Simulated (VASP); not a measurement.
# CoC (CsCl type) (Pm-3m) in VASP: single point with PBEsol

Aim: the single point of CoC (CsCl type) with PBEsol.

Everything below comes from runs of VASP 6.6.1. Logs are shortened: lines on timing, memory, paths and dates and some standing lists are left out, and cuts for length are marked.

## 1. The cell of the first run

It takes space group Pm-3m (No. 221, cubic). Conventional cell: a = 2.461 Å, b = 2.461 Å, c = 2.461 Å, α = 90.00°, β = 90.00°, γ = 90.00°. Within 2.8 Å of Co (site symmetry m-3m) lie 8 C at 2.13 Å and 6 Co at 2.46 Å. C (site symmetry m-3m) has 8 Co at 2.13 Å and 6 C at 2.46 Å within 2.8 Å.

## 2. Single point, PBEsol, collinear spin, ferromagnetic start (7.45 Å³/atom)

The input, INCAR:

```
PREC = Accurate
ENCUT = 600
EDIFF = 1E-6
ISMEAR = -1
SIGMA = 0.05
LREAL = F
LASPH = T
NELM = 200
ALGO = Normal
ISIF = 2
LWAVE = F
LCHARG = T
ISPIN = 2
MAGMOM = 1.7 0
LORBIT = 11
LMAXMIX = 4
GGA = PS
LELF = T
LVHAR = T
NBANDS = 18
GGA_COMPAT = F
```

The input, KPOINTS:

```
Automatic mesh
0
Gamma
  14 14 14
```

The input, POSCAR:

```
CoC
1.0
    2.4605277985      0.0000000000      0.0000000000
    0.0000000000      2.4605277985      0.0000000000
    0.0000000000      0.0000000000      2.4605277985
Co C
1 1
Direct
    0.0000000000      0.0000000000      0.0000000000
    0.5000000000      0.5000000000      0.5000000000
```

Potentials or basis: VASP PAW PBE potentials, release 64 (Co, C).

Command:

```bash
cat potpaw_PBE.64/Co/POTCAR potpaw_PBE.64/C/POTCAR > POTCAR
mpirun -np 1 vasp_std > vasp.out
```

OUTCAR:

```text
PREC = Accurate
   ENCUT = 600
   EDIFF = 1E-6
   ISMEAR = -1
   LREAL = F
   LASPH = T
   NELM = 200
   ISIF = 2
   ISPIN = 2
   LORBIT = 11
   GGA = PS

 ion  position               nearest neighbor table
   1  0.000  0.000  0.000-   2 2.13   2 2.13   2 2.13   2 2.13   2 2.13   2 2.13   2 2.13   2 2.13

   2  0.500  0.500  0.500-   1 2.13   1 2.13   1 2.13   1 2.13   1 2.13   1 2.13   1 2.13   1 2.13

  LATTYP: Found a simple cubic cell.
 ALAT       =     2.4605277985

  Lattice vectors:

 A1 = (   2.4605277985,   0.0000000000,   0.0000000000)
 A2 = (   0.0000000000,   2.4605277985,   0.0000000000)
 A3 = (   0.0000000000,   0.0000000000,   2.4605277985)

Analysis of symmetry for initial positions (statically):
=====================================================================
 Subroutine PRICEL returns:
 Original cell was already a primitive cell.

 Routine SETGRP: Setting up the symmetry group for a
 simple cubic supercell.

 Subroutine GETGRP returns: Found 48 space group operations
 (whereof 48 operations were pure point group operations)
 out of a pool of 48 trial point group operations.

The static configuration has the point symmetry O_h .

Analysis of symmetry for dynamics (positions and initial velocities):
=====================================================================
 Subroutine PRICEL returns:
 Original cell was already a primitive cell.

 Routine SETGRP: Setting up the symmetry group for a
 simple cubic supercell.

 Subroutine GETGRP returns: Found 48 space group operations
 (whereof 48 operations were pure point group operations)
 out of a pool of 48 trial point group operations.

The dynamic configuration has the point symmetry O_h .

Analysis of structural, dynamic, and magnetic symmetry:
=====================================================================
 Subroutine PRICEL returns:
 Original cell was already a primitive cell.

 Routine SETGRP: Setting up the symmetry group for a
 simple cubic supercell.

 Subroutine GETGRP returns: Found 48 space group operations
 (whereof 48 operations were pure point group operations)
 out of a pool of 48 trial point group operations.

The overall configuration has the point symmetry O_h .

 Subroutine INISYM returns: Found 48 space group operations
 (whereof 48 operations are pure point group operations),
 and found     1 'primitive' translations

----------------------------------------------------------------------------------------

                                     Primitive cell

  volume of cell :      14.8965

  direct lattice vectors                    reciprocal lattice vectors
     2.460527798  0.000000000  0.000000000     0.406416867  0.000000000  0.000000000
     0.000000000  2.460527798  0.000000000     0.000000000  0.406416867  0.000000000
     0.000000000  0.000000000  2.460527798     0.000000000  0.000000000  0.406416867

  length of vectors
     2.460527798  2.460527798  2.460527798     0.406416867  0.406416867  0.406416867

  position of ions in fractional coordinates (direct lattice)
     0.000000000  0.000000000  0.000000000
     0.500000000  0.500000000  0.500000000

  ion indices of the primitive-cell ions
   primitive index   ion index
                 1           1
                 2           2

----------------------------------------------------------------------------------------

 KPOINTS: Automatic mesh

Automatic generation of k-mesh.
 Grid dimensions read from file:
 generate k-points for:   14   14   14

 Generating k-lattice:

  Cartesian coordinates                     Fractional coordinates (reciprocal lattice)
     0.029029776  0.000000000  0.000000000     0.071428571  0.000000000  0.000000000
     0.000000000  0.029029776  0.000000000     0.000000000  0.071428571  0.000000000
     0.000000000  0.000000000  0.029029776     0.000000000  0.000000000  0.071428571

  Length of vectors
     0.029029776  0.029029776  0.029029776

  Shift w.r.t. Gamma in fractional coordinates (k-lattice)
     0.000000000  0.000000000  0.000000000

 Subroutine IBZKPT returns following result:
 ===========================================

 Found    120 irreducible k-points:

 Following reciprocal coordinates:
            Coordinates               Weight
  0.000000  0.000000  0.000000      1.000000
  0.071429  0.000000  0.000000      6.000000
  0.142857  0.000000  0.000000      6.000000
  0.214286  0.000000  0.000000      6.000000
  0.285714  0.000000  0.000000      6.000000
  0.357143  0.000000  0.000000      6.000000
[... 16 lines left out ...]
  0.285714  0.214286  0.000000     24.000000
  0.357143  0.214286  0.000000     24.000000
 [... further k-points ...]
   k-points           NKPTS =    120   k-points in BZ     NKDIM =    120   number of bands    NBANDS=     18
   number of dos      NEDOS =    301   number of ions     NIONS =      2
   total plane-waves  NPLWV =   8000
   dimension x,y,z NGX =    20 NGY =   20 NGZ =   20
   dimension x,y,z NGXF=    40 NGYF=   40 NGZF=   40
   ions per type =               1   1
   NGX,Y,Z   is equivalent  to a cutoff of  13.51, 13.51, 13.51 a.u.
   NGXF,Y,Z  is equivalent  to a cutoff of  27.03, 27.03, 27.03 a.u.
 SYSTEM =  unknown system
   PREC   = accura    normal or accurate (medium, high low for compatibility)
   ISTART =      0    job   : 0-new  1-cont  2-samecut
   ICHARG =      2    charge: 1-file 2-atom 10-const
   ISPIN  =      2    spin polarized calculation?
   LNONCOLLINEAR =      F non collinear calculations
   LSORBIT =      F    spin-orbit coupling
   LASPH  =      T    aspherical Exc in radial PAW
   ENCUT  =  600.0 eV  44.10 Ry    6.64 a.u.   4.91  4.91  4.91*2*pi/ulx,y,z
   NELM   =    200;   NELMIN=  2; NELMDL= -5     # of ELM steps
   EDIFF  = 0.1E-05   stopping-criterion for ELM
   LREAL  =      F    real-space projection
   EDIFFG = 0.1E-04   stopping-criterion for IOM
   NSW    =      0    number of steps for IOM
   IBRION =     -1    ionic relax: 0-MD 1-quasi-New 2-CG
   NFREE  =      0    steps in history (QN), initial steepest desc. (CG)
   ISIF   =      2    stress and relaxation
   ISYM   =      2    0-nonsym 1-usesym 2-fastsym
   POTIM  = 0.5000    time-step for ionic-motion
   TEBEG  =    0.0;   TEEND  =   0.0 temperature during run
   PSTRESS=    0.0 pullay stress
   NELECT =      13.0000    total number of electrons
   NUPDOWN=      -1.0000    fix difference up-down
   EMIN   =  10.00;   EMAX   =-10.00  energy-range for DOS
   EFERMI =   0.00;   METHOD = LEGACY
   ISMEAR =    -1;   SIGMA  =   0.05  broadening in eV -4-tet -1-fermi 0-gaus
   EFERMI_NEDOS =   21; number of points for ismear=-14 and -15
   IALGO  =     38    algorithm
   IMIX   =      4    mixing-type and parameters
     AMIX     =   0.40;   BMIX     =  1.00
     AMIX_MAG =   1.60;   BMIX_MAG =  1.00
  volume/ion in A,a.u.               =       7.45        50.26
  Fermi-wavevector in a.u.,A,eV,Ry     =   1.564448  2.956377 33.300206  2.447496
  Thomas-Fermi vector in A             =   2.667070
   LORBIT       =     11    0 simple, 1 ext, 2 COOP (PROOUT), +10 PAW based schemes
   GGA     = PS    functional components
   LHFCALC =     F    Hartree Fock is set to
   AEXX    =    0.0000 exact exchange contribution
   IVDW    =     0    specifies the selected vdW correction
   LEPSILON=     F    determine dielectric tensor
   LRPA    =     F    only Hartree local field effects (RPA)
 spin polarized calculation
  energy-cutoff  :      600.00
  volume of cell :       14.90
 maximum number of plane-waves:       512
 NGX is ok and might be reduce to    20

 number of electron      13.0000001 magnetization       0.7774075

 Free energy of the ion-electron system (eV)
  ---------------------------------------------------
  ext. energy  EPLUGINS =         0.00000000
  ---------------------------------------------------
  free energy    TOTEN  =       -15.22412909 eV

  energy without entropy =      -15.21548956  energy(sigma->0) =      -15.21980932

 E-fermi :  12.2567     XC(G=0): -14.3488

 val. band max:       12.2439164833   @ k =   0.2143   0.0714   0.0000
 cond. band min:      12.2602618898   @ k =   0.4286   0.4286   0.4286
 fundamental gap:      0.0163454065
 Fermi energy:        12.2566600172

 spin component 1

 k-point     1 :       0.0000    0.0000    0.0000
  band No.  band energies     occupation
      1      -4.4277      1.00000
      2       7.4540      1.00000
      3       7.4540      1.00000
      4      10.8503      1.00000
      5      10.8503      1.00000
      6      10.8503      1.00000
[... 10 lines left out ...]
     17      45.0552      0.00000
     18      45.0552      0.00000
[... 463 lines left out ...]
 k-point    24 :       0.3571    0.2143    0.0000
  band No.  band energies     occupation
      1      -1.1486      1.00000
      2       4.8711      1.00000
      3       7.4497      1.00000
      4       8.6627      1.00000
      5       9.1767      1.00000
      6      10.4739      1.00000
[... 10 lines left out ...]
     17      41.9660      0.00000
     18      46.0522      0.00000

 [... further k-points ...]

 spin component 2

 k-point     1 :       0.0000    0.0000    0.0000
  band No.  band energies     occupation
      1      -4.3375      1.00000
      2       8.2703      1.00000
      3       8.2703      1.00000
      4      11.4168      1.00000
      5      11.4168      1.00000
      6      11.4168      1.00000
[... 10 lines left out ...]
     17      45.0912      0.00000
     18      45.0912      0.00000
[... 463 lines left out ...]
 k-point    24 :       0.3571    0.2143    0.0000
  band No.  band energies     occupation
      1      -1.0471      1.00000
      2       5.0887      1.00000
      3       7.8376      1.00000
      4       9.4463      1.00000
      5       9.6117      1.00000
      6      11.0217      1.00000
[... 10 lines left out ...]
     17      42.1169      0.00000
     18      46.1978      0.00000

 [... further k-points ...]
[... 5 lines left out ...]
  --------------------------------------------------------------------------------------
  -------------------------------------------------------------------------------------
  Total       -0.0186565     -0.0186565     -0.0186565     -0.0000000     -0.0000000      0.0000000
  in kB       -2.0065798     -2.0065798     -2.0065798     -0.0000000     -0.0000000      0.0000000
  external PRESSURE =      -2.0065798 kB  Pullay stress =       0.0000000 kB

 VOLUME and BASIS-vectors are now :
 -----------------------------------------------------------------------------
  energy-cutoff  :      600.00
  volume of cell :       14.90
      direct lattice vectors                 reciprocal lattice vectors
     2.460527798  0.000000000  0.000000000     0.406416867  0.000000000  0.000000000
     0.000000000  2.460527798  0.000000000     0.000000000  0.406416867  0.000000000
     0.000000000  0.000000000  2.460527798     0.000000000  0.000000000  0.406416867

 POSITION                                       TOTAL-FORCE (eV/Angst)
 -----------------------------------------------------------------------------------
      0.00000      0.00000      0.00000         0.000000      0.000000      0.000000
      1.23026      1.23026      1.23026         0.000000      0.000000      0.000000
 -----------------------------------------------------------------------------------
    total drift:                                0.000000      0.000000      0.000000

  FREE ENERGIE OF THE ION-ELECTRON SYSTEM (eV)
  ---------------------------------------------------
  free  energy   TOTEN  =       -15.2241290892 eV

  energy  without entropy=      -15.2154895573  energy(sigma->0) =      -15.21980932

 total charge

# of ion       s       p       d       tot
------------------------------------------
    1        0.447   0.687   7.504   8.638
    2        0.902   1.328   0.000   2.230
--------------------------------------------------
tot          1.350   2.015   7.504  10.868

 magnetization (x)

# of ion       s       p       d       tot
------------------------------------------
    1        0.005   0.000   0.703   0.708
    2        0.013   0.035   0.000   0.048
--------------------------------------------------
tot          0.017   0.035   0.703   0.756
```

Run time: 55 s. Hardware: 1 thread of Intel Xeon (Emerald Rapids), shared host; peak memory 0.18 GiB.

Results:

```yaml
Free_energy: -15.2241 eV
Pressure: -0.2 GPa
Net_moment: 0.78 μB per cell
Site_moments: Co +0.71; C +0.05 μB
Valence_electrons_inside_the_program's_atomic_spheres: Co 8.64; C 2.23
```

Caveat: the PAW data sets were made with another functional, which shifts forces and pressure a little.
